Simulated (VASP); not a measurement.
A run of VASP 6.6.1 is set up as follows.

The input POSCAR:

```
OsBr2
1.0
    3.7935430129      0.0000000000      0.0000000000
   -1.8967715064      3.2853046196      0.0000000000
    0.0000000000      0.0000000000     30.1507204936
Os Br
1 2
Direct
    0.0000000000      0.0000000000      0.2985003294
    0.3333333333      0.6666666667      0.3410729710
    0.6666666667      0.3333333333      0.2559276879
```

The input INCAR.step1:

```
SYSTEM = OsBr2
PREC     = Accurate       ! precision mode
ENCUT    = 520            ! plane-wave cutoff, eV
EDIFF    = 1E-5           ! SCF threshold, eV
ISMEAR   = 0              ! smearing method
SIGMA    = 0.01           ! smearing width, eV
LREAL    = .FALSE.        ! projectors in reciprocal space
LASPH    = .TRUE.         ! aspherical terms in the spheres
NELM     = 100            ! most SCF steps
ALGO     = Normal         ! electronic algorithm
ISIF     = 2              ! what is computed and relaxed
LWAVE    = .TRUE.         ! write WAVECAR
LCHARG   = .FALSE.        ! write CHGCAR
LDIPOL   = .TRUE.       
IDIPOL   = 3            
DIPOL    = 0.5 0.5 0.299
NBANDS   = 18             ! bands
GGA      = PE             ! functional
```

Contents of INCAR.step2:

```
SYSTEM = OsBr2
PREC     = Accurate       ! precision mode
ENCUT    = 520            ! plane-wave cutoff, eV
EDIFF    = 1E-7           ! SCF threshold, eV
ISMEAR   = 0              ! smearing method
SIGMA    = 0.01           ! smearing width, eV
LREAL    = .FALSE.        ! projectors in reciprocal space
LASPH    = .TRUE.         ! aspherical terms in the spheres
NELM     = 100            ! most SCF steps
ALGO     = Normal         ! electronic algorithm
ISIF     = 2              ! what is computed and relaxed
LWAVE    = .FALSE.        ! write WAVECAR
LCHARG   = .FALSE.        ! write CHGCAR
LDIPOL   = .TRUE.       
IDIPOL   = 3            
DIPOL    = 0.5 0.5 0.299
GGA      = PE             ! functional
LHFCALC  = .TRUE.         ! exact exchange
AEXX     = 0.25           ! exact-exchange fraction
PRECFOCK = Normal       
NBANDS   = 18             ! bands
ISTART   = 1
```

KPOINTS

```
regular mesh
0
G
  6 6 1
  0 0 0
```

Potentials or basis: VASP PAW PBE potentials, release 64 (Os, Br).

Command:

```console
$ cat potpaw_PBE.64/Os/POTCAR potpaw_PBE.64/Br/POTCAR > POTCAR
$ cp INCAR.step1 INCAR
$ mpirun -np 1 vasp_std > vasp.out
$ cp INCAR.step2 INCAR
$ mpirun -np 1 vasp_std > vasp.out
```

Task: Estimate the band gap on the k mesh.

Result: 3.58 eV.

Task: Estimate the largest force.

Result: 0.044 eV/Å.

Forces in eV/Å, atoms in the order of the input:
```
Os   0.000  0.000  0.000
Br   0.000  0.000 -0.044
Br   0.000  0.000  0.044
```

Caveat: the PAW data sets were made with another functional, which shifts forces and pressure a little; spin-orbit coupling is left out, which moves the levels of the heavy elements.

Timing: the PBE0 single point behind this (3 atoms in its input) took 75 min of wall time on one MPI rank of Intel Xeon (Emerald Rapids). The host was shared, so the time is rough.
